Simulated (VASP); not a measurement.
# CdSe (zincblende type) (F-43m) in VASP: notebook

The runs below take CdSe (zincblende type) through single point, with LDA.

Program: VASP 6.6.1. These are calculated values, not measurements. Logs are shortened: lines on timing, memory, paths and dates and some standing lists are left out, and cuts for length are marked.

## 1. The cell of the first run

Symmetry: F-43m, No. 216, cubic system. The conventional cell has a = 5.483 Å, b = 5.483 Å, c = 5.483 Å, α = 90.00°, β = 90.00°, γ = 90.00°. Within 3.1 Å of Cd (site symmetry -43m) lie 4 Se at 2.37 Å. Se (site symmetry -43m) has 4 Cd at 2.37 Å within 3.1 Å.

## 2. Single point, LDA (20.61 Å³/atom)

File INCAR:

```
ALGO = Normal
EDIFF = 1E-6
ENCUT = 500
GGA_COMPAT = F
ISIF = 2
ISMEAR = -1
LASPH = T
LCHARG = F
LREAL = F
LWAVE = F
NBANDS = 16
NELM = 120
PREC = Accurate
SIGMA = 0.05
```

File KPOINTS:

```
k-points
0
Gamma
  12 12 12
```

File POSCAR:

```
CdSe
1.0
    0.0000000000      2.7417399334      2.7417399334
    2.7417399334      0.0000000000      2.7417399334
    2.7417399334      2.7417399334      0.0000000000
Cd Se
1 1
Direct
    0.0000000000      0.0000000000      0.0000000000
    0.2500000000      0.2500000000      0.2500000000
```

Potentials or basis: VASP PAW LDA potentials, release 64 (Cd, Se).

On the command line:

```console
$ cat potpaw_LDA.64/Cd/POTCAR potpaw_LDA.64/Se/POTCAR > POTCAR
$ mpirun -np 1 vasp_std > vasp.out
```

OUTCAR:

```text
EDIFF = 1E-6
   ENCUT = 500
   ISIF = 2
   ISMEAR = -1
   LASPH = T
   LREAL = F
   NELM = 120
   PREC = Accurate

 ion  position               nearest neighbor table
   1  0.000  0.000  0.000-   2 2.37   2 2.37   2 2.37   2 2.37
   2  0.250  0.250  0.250-   1 2.37   1 2.37   1 2.37   1 2.37

  LATTYP: Found a face centered cubic cell.
 ALAT       =     5.4834798668

  Lattice vectors:

 A1 = (   0.0000000000,   2.7417399334,   2.7417399334)
 A2 = (   2.7417399334,   0.0000000000,   2.7417399334)
 A3 = (   2.7417399334,   2.7417399334,   0.0000000000)

Analysis of symmetry for initial positions (statically):
=====================================================================
 Subroutine PRICEL returns:
 Original cell was already a primitive cell.

 Routine SETGRP: Setting up the symmetry group for a
 face centered cubic supercell.

 Subroutine GETGRP returns: Found 24 space group operations
 (whereof 24 operations were pure point group operations)
 out of a pool of 48 trial point group operations.

The static configuration has the point symmetry T_d .

Analysis of symmetry for dynamics (positions and initial velocities):
=====================================================================
 Subroutine PRICEL returns:
 Original cell was already a primitive cell.

 Routine SETGRP: Setting up the symmetry group for a
 face centered cubic supercell.

 Subroutine GETGRP returns: Found 24 space group operations
 (whereof 24 operations were pure point group operations)
 out of a pool of 48 trial point group operations.

The dynamic configuration has the point symmetry T_d .

 Subroutine INISYM returns: Found 24 space group operations
 (whereof 24 operations are pure point group operations),
 and found     1 'primitive' translations

----------------------------------------------------------------------------------------

                                     Primitive cell

  volume of cell :      41.2201

  direct lattice vectors                    reciprocal lattice vectors
     0.000000000  2.741739933  2.741739933    -0.182365947  0.182365947  0.182365947
     2.741739933  0.000000000  2.741739933     0.182365947 -0.182365947  0.182365947
     2.741739933  2.741739933  0.000000000     0.182365947  0.182365947 -0.182365947

  length of vectors
     3.877405798  3.877405798  3.877405798     0.315867086  0.315867086  0.315867086

  position of ions in fractional coordinates (direct lattice)
     0.000000000  0.000000000  0.000000000
     0.250000000  0.250000000  0.250000000

  ion indices of the primitive-cell ions
   primitive index   ion index
                 1           1
                 2           2

----------------------------------------------------------------------------------------

 KPOINTS: k-points

Automatic generation of k-mesh.
 Grid dimensions read from file:
 generate k-points for:   12   12   12

 Generating k-lattice:

  Cartesian coordinates                     Fractional coordinates (reciprocal lattice)
    -0.015197162  0.015197162  0.015197162     0.083333333  0.000000000  0.000000000
     0.015197162 -0.015197162  0.015197162     0.000000000  0.083333333  0.000000000
     0.015197162  0.015197162 -0.015197162     0.000000000  0.000000000  0.083333333

  Length of vectors
     0.026322257  0.026322257  0.026322257

  Shift w.r.t. Gamma in fractional coordinates (k-lattice)
     0.000000000  0.000000000  0.000000000

 Subroutine IBZKPT returns following result:
 ===========================================

 Found     72 irreducible k-points:

 Following reciprocal coordinates:
            Coordinates               Weight
  0.000000  0.000000  0.000000      1.000000
  0.083333  0.000000  0.000000      8.000000
  0.166667  0.000000  0.000000      8.000000
  0.250000  0.000000  0.000000      8.000000
  0.333333  0.000000  0.000000      8.000000
  0.416667  0.000000  0.000000      8.000000
[... 16 lines left out ...]
  0.500000  0.166667  0.000000     24.000000
 -0.416667  0.166667  0.000000     24.000000
 [... further k-points ...]
   k-points           NKPTS =     72   k-points in BZ     NKDIM =     72   number of bands    NBANDS=     16
   number of dos      NEDOS =    301   number of ions     NIONS =      2
   total plane-waves  NPLWV =  21952
   dimension x,y,z NGX =    28 NGY =   28 NGZ =   28
   dimension x,y,z NGXF=    56 NGYF=   56 NGZF=   56
   ions per type =               1   1
   NGX,Y,Z   is equivalent  to a cutoff of  12.01, 12.01, 12.01 a.u.
   NGXF,Y,Z  is equivalent  to a cutoff of  24.01, 24.01, 24.01 a.u.
 SYSTEM =  unknown system
   PREC   = accura    normal or accurate (medium, high low for compatibility)
   ISTART =      0    job   : 0-new  1-cont  2-samecut
   ICHARG =      2    charge: 1-file 2-atom 10-const
   ISPIN  =      1    spin polarized calculation?
   LNONCOLLINEAR =      F non collinear calculations
   LSORBIT =      F    spin-orbit coupling
   LASPH  =      T    aspherical Exc in radial PAW
   ENCUT  =  500.0 eV  36.75 Ry    6.06 a.u.   7.07  7.07  7.07*2*pi/ulx,y,z
   NELM   =    120;   NELMIN=  2; NELMDL= -5     # of ELM steps
   EDIFF  = 0.1E-05   stopping-criterion for ELM
   LREAL  =      F    real-space projection
   EDIFFG = 0.1E-04   stopping-criterion for IOM
   NSW    =      0    number of steps for IOM
   IBRION =     -1    ionic relax: 0-MD 1-quasi-New 2-CG
   NFREE  =      0    steps in history (QN), initial steepest desc. (CG)
   ISIF   =      2    stress and relaxation
   ISYM   =      2    0-nonsym 1-usesym 2-fastsym
   POTIM  = 0.5000    time-step for ionic-motion
   TEBEG  =    0.0;   TEEND  =   0.0 temperature during run
   PSTRESS=    0.0 pullay stress
   NELECT =      18.0000    total number of electrons
   NUPDOWN=      -1.0000    fix difference up-down
   EMIN   =  10.00;   EMAX   =-10.00  energy-range for DOS
   EFERMI =   0.00;   METHOD = LEGACY
   ISMEAR =    -1;   SIGMA  =   0.05  broadening in eV -4-tet -1-fermi 0-gaus
   EFERMI_NEDOS =   21; number of points for ismear=-14 and -15
   IALGO  =     38    algorithm
   IMIX   =      4    mixing-type and parameters
     AMIX     =   0.40;   BMIX     =  1.00
     AMIX_MAG =   1.60;   BMIX_MAG =  1.00
  volume/ion in A,a.u.               =      20.61       139.08
  Fermi-wavevector in a.u.,A,eV,Ry     =   1.242022  2.347082 20.988613  1.542620
  Thomas-Fermi vector in A             =   2.376395
   LORBIT       =      0    0 simple, 1 ext, 2 COOP (PROOUT), +10 PAW based schemes
   GGA     = CA    functional components
   LHFCALC =     F    Hartree Fock is set to
   AEXX    =    0.0000 exact exchange contribution
   IVDW    =     0    specifies the selected vdW correction
   LEPSILON=     F    determine dielectric tensor
   LRPA    =     F    only Hartree local field effects (RPA)
 non-spin polarized calculation
  energy-cutoff  :      500.00
  volume of cell :       41.22
 maximum number of plane-waves:      1063
   NGX = 15   NGY = 15   NGZ = 15

 number of electron      17.9999995 magnetization

 Free energy of the ion-electron system (eV)
  ---------------------------------------------------
  ext. energy  EPLUGINS =         0.00000000
  ---------------------------------------------------
  free energy    TOTEN  =        -5.74510462 eV

  energy without entropy =       -5.74510440  energy(sigma->0) =       -5.74510451

 E-fermi :   4.4958     XC(G=0): -10.7399

 val. band max:        3.9750249490   @ k =   0.0000   0.0000   0.0000
 cond. band min:       4.9305037326   @ k =   0.0000   0.0000   0.0000
 fundamental gap:      0.9554787837
 Fermi energy:         4.4958113024

 k-point     1 :       0.0000    0.0000    0.0000
  band No.  band energies     occupation
      1     -11.0164      2.00000
      2      -5.6993      2.00000
      3      -5.6993      2.00000
      4      -5.6993      2.00000
      5      -4.8738      2.00000
      6      -4.8738      2.00000
[... 8 lines left out ...]
     15      15.7392      0.00000
     16      15.7392      0.00000

 k-point     2 :       0.0833    0.0000    0.0000
  band No.  band energies     occupation
      1     -10.9692      2.00000
      2      -5.6824      2.00000
      3      -5.6824      2.00000
      4      -5.6786      2.00000
      5      -4.8760      2.00000
      6      -4.8760      2.00000
[... 8 lines left out ...]
     15      14.9178      0.00000
     16      14.9907      0.00000

 k-point     3 :       0.1667    0.0000    0.0000
  band No.  band energies     occupation
      1     -10.8387      2.00000
      2      -5.6379      2.00000
      3      -5.6379      2.00000
      4      -5.6004      2.00000
      5      -4.8787      2.00000
      6      -4.8787      2.00000
[... 8 lines left out ...]
     15      14.2889      0.00000
     16      14.7539      0.00000

 k-point     4 :       0.2500    0.0000    0.0000
  band No.  band energies     occupation
      1     -10.6573      2.00000
      2      -5.5832      2.00000
      3      -5.5832      2.00000
      4      -5.4232      2.00000
      5      -4.8730      2.00000
      6      -4.8730      2.00000
[... 8 lines left out ...]
     15      14.2807      0.00000
     16      14.2807      0.00000

 k-point     5 :       0.3333    0.0000    0.0000
  band No.  band energies     occupation
      1     -10.4735      2.00000
      2      -5.5377      2.00000
      3      -5.5377      2.00000
      4      -5.0986      2.00000
      5      -4.8536      2.00000
      6      -4.8536      2.00000
[... 8 lines left out ...]
     15      14.9716      0.00000
     16      14.9716      0.00000

 k-point     6 :       0.4167    0.0000    0.0000
  band No.  band energies     occupation
      1     -10.3388      2.00000
      2      -5.5118      2.00000
      3      -5.5118      2.00000
      4      -4.8289      2.00000
      5      -4.8289      2.00000
      6      -4.6225      2.00000
[... 8 lines left out ...]
     15      16.1186      0.00000
     16      16.1186      0.00000

 k-point     7 :       0.5000    0.0000    0.0000
  band No.  band energies     occupation
      1     -10.2896      2.00000
      2      -5.5040      2.00000
      3      -5.5040      2.00000
      4      -4.8176      2.00000
      5      -4.8176      2.00000
      6      -4.2737      2.00000
[... 8 lines left out ...]
     15      16.9920      0.00000
     16      16.9920      0.00000

 k-point     8 :       0.0833    0.0833    0.0000
  band No.  band energies     occupation
      1     -10.9535      2.00000
      2      -5.6896      2.00000
      3      -5.6677      2.00000
      4      -5.6677      2.00000
      5      -4.8891      2.00000
      6      -4.8647      2.00000
[... 8 lines left out ...]
     15      15.4203      0.00000
     16      15.7852      0.00000

 k-point     9 :       0.1667    0.0833    0.0000
  band No.  band energies     occupation
      1     -10.8508      2.00000
      2      -5.6591      2.00000
      3      -5.6235      2.00000
      4      -5.6127      2.00000
      5      -4.9023      2.00000
      6      -4.8569      2.00000
[... 8 lines left out ...]
     15      15.2649      0.00000
     16      15.7446      0.00000
[... 172 lines left out ...]
 k-point    19 :       0.1667    0.1667    0.0000
  band No.  band energies     occupation
      1     -10.7797      2.00000
      2      -5.6493      2.00000
      3      -5.5766      2.00000
      4      -5.5766      2.00000
      5      -4.9233      2.00000
      6      -4.8395      2.00000
[... 8 lines left out ...]
     15      15.9201      0.00000
     16      17.1321      0.00000

 k-point    20 :       0.2500    0.1667    0.0000
  band No.  band energies     occupation
      1     -10.6433      2.00000
      2      -5.5995      2.00000
      3      -5.5131      2.00000
      4      -5.4881      2.00000
      5      -4.9268      2.00000
      6      -4.8245      2.00000
[... 8 lines left out ...]
     15      15.8063      0.00000
     16      16.8997      0.00000

 k-point    21 :       0.3333    0.1667    0.0000
  band No.  band energies     occupation
      1     -10.4774      2.00000
      2      -5.5394      2.00000
      3      -5.4550      2.00000
      4      -5.3158      2.00000
      5      -4.8759      2.00000
      6      -4.8095      2.00000
[... 8 lines left out ...]
     15      16.0871      0.00000
     16      16.4272      0.00000

 k-point    22 :       0.4167    0.1667    0.0000
  band No.  band energies     occupation
      1     -10.3277      2.00000
      2      -5.5004      2.00000
      3      -5.4184      2.00000
      4      -5.1029      2.00000
      5      -4.7998      2.00000
      6      -4.6763      2.00000
[... 8 lines left out ...]
     15      16.4895      0.00000
     16      16.9010      0.00000

 k-point    23 :       0.5000    0.1667    0.0000
  band No.  band energies     occupation
      1     -10.2352      2.00000
      2      -5.4830      2.00000
      3      -5.4068      2.00000
      4      -4.9700      2.00000
      5      -4.8082      2.00000
      6      -4.2883      2.00000
[... 8 lines left out ...]
     15      16.7812      0.00000
     16      17.1330      0.00000

 k-point    24 :      -0.4167    0.1667    0.0000
  band No.  band energies     occupation
      1     -10.2234      2.00000
      2      -5.4770      2.00000
      3      -5.4167      2.00000
      4      -4.9112      2.00000
      5      -4.8404      2.00000
      6      -4.1854      2.00000
[... 8 lines left out ...]
     15      15.8292      0.00000
     16      16.4828      0.00000

 [... further k-points ...]

------------------------ aborting loop because EDIFF is reached ----------------------------------------

  FORCE on cell =-STRESS in cart. coord.  units (eV):
  Direction    XX          YY          ZZ          XY          YZ          ZX
  --------------------------------------------------------------------------------------
  -------------------------------------------------------------------------------------
  Total        8.1568887      8.1568887      8.1568887      0.0000000      0.0000000     -0.0000000
  in kB      317.0489734    317.0489734    317.0489734      0.0000000      0.0000000     -0.0000000
  external PRESSURE =     317.0489734 kB  Pullay stress =       0.0000000 kB

 VOLUME and BASIS-vectors are now :
 -----------------------------------------------------------------------------
  energy-cutoff  :      500.00
  volume of cell :       41.22
      direct lattice vectors                 reciprocal lattice vectors
     0.000000000  2.741739933  2.741739933    -0.182365947  0.182365947  0.182365947
     2.741739933  0.000000000  2.741739933     0.182365947 -0.182365947  0.182365947
     2.741739933  2.741739933  0.000000000     0.182365947  0.182365947 -0.182365947

 POSITION                                       TOTAL-FORCE (eV/Angst)
 -----------------------------------------------------------------------------------
      0.00000      0.00000      0.00000        -0.000000     -0.000000     -0.000000
      1.37087      1.37087      1.37087         0.000000      0.000000      0.000000
 -----------------------------------------------------------------------------------
    total drift:                               -0.000000     -0.000000     -0.000000

  FREE ENERGIE OF THE ION-ELECTRON SYSTEM (eV)
  ---------------------------------------------------
  free  energy   TOTEN  =        -5.7451046162 eV

  energy  without entropy=       -5.7451044005  energy(sigma->0) =       -5.74510451
```

Run time: 22 s. Hardware: 1 thread of Intel Xeon 8481C, shared host; peak memory 0.17 GiB.

Results:

| Quantity | Value |
| --- | --- |
| Free energy | -5.7451 eV |
| Pressure | 31.7 GPa |
| Band gap on the k mesh | 0.96 eV |

Caveat: the cell stands under pressure.

## 3. Single point, LDA (16.27 Å³/atom)

This run uses another cell than the first one, of 16.27 Å³/atom.

File INCAR:

```
PREC = Accurate
ENCUT = 500
EDIFF = 1E-6
ISMEAR = -1
SIGMA = 0.05
LREAL = F
LASPH = T
NELM = 120
ALGO = Normal
ISIF = 2
LWAVE = F
LCHARG = F
NBANDS = 16
GGA_COMPAT = F
```

File KPOINTS:

```
regular mesh
0
Gamma
  12 12 12
```

File POSCAR:

```
CdSe
1.0
    0.0000000000      2.5339933858      2.5339933858
    2.5339933858      0.0000000000      2.5339933858
    2.5339933858      2.5339933858      0.0000000000
Cd Se
1 1
Direct
    0.0000000000      0.0000000000      0.0000000000
    0.2500000000      0.2500000000      0.2500000000
```

Potentials or basis: VASP PAW LDA potentials, release 64 (Cd, Se).

On the command line:

```console
$ cat potpaw_LDA.64/Cd/POTCAR potpaw_LDA.64/Se/POTCAR > POTCAR
$ mpirun -np 1 vasp_std > vasp.out
```

Wall time 28 s (1 thread of Intel Xeon 8481C, shared host); peak memory 0.17 GiB.

It converged, with:

```yaml
Free_energy: -2.4721 eV
Pressure: 101.5 GPa
Band_gap_on_the_k_mesh: 1.22 eV
```

Levels at points of the mesh, in eV from the valence-band top:
```csv
k point,band 7,band 8,band 9,band 10,band 11,band 12
"(0.00, 0.00, 0.00)",0.00,0.00,0.00,1.22,5.10,5.10
"(0.50, 0.00, 0.00)",-9.08,-2.00,-2.00,2.38,5.82,5.82
"(0.50, 0.50, 0.00)",-7.41,-4.74,-4.74,1.48,2.96,12.40
```

Caveat: the cell stands under pressure. A k mesh can miss the band edges.
